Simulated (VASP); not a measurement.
# Na: single point with LDA

Na:

```
Na
1.0
     3.41975    0.00000    0.00000
    -1.70988    2.96159    0.00000
     0.00000    0.00000    5.54000
Na
2
Direct
  0.33333 0.66667 0.25000
  0.66667 0.33333 0.75000
```

This isn't the form of Na at room conditions, which is bcc.

```json
{
 "Program": "VASP 6.6.1",
 "Task": "single point",
 "Functional": "LDA",
 "Potentials or basis": "VASP PAW LDA potentials, release 64 (Na_pv)",
 "Cutoff": "520 eV",
 "k mesh": "12 × 12 × 7",
 "Occupations": "fermi-dirac, width 0.05 eV",
 "Spin": "no spin polarisation",
 "Dipole correction": "no",
 "Further INCAR settings": "ALGO = Normal; EDIFF = 1e-06; NBANDS = 14"
}
```

* Pressure: 2.2 GPa
* Band gap on the k mesh: zero (bands 7 and 8 overlap by 4.50 eV)

Levels at points of the mesh, in eV from the Fermi level:
```csv
k point,band 5,band 6,band 7,band 8,band 9,band 10
"(0.00, 0.00, 0.00)",-24.78,-24.78,-3.93,0.65,1.25,11.49
"(0.50, 0.00, 0.00)",-24.80,-24.79,0.22,0.44,4.34,4.58
```

It took 72 s on 1 thread of Oxide Virtual Turin-like Processor, with other jobs on the host, peak memory 0.13 GiB.
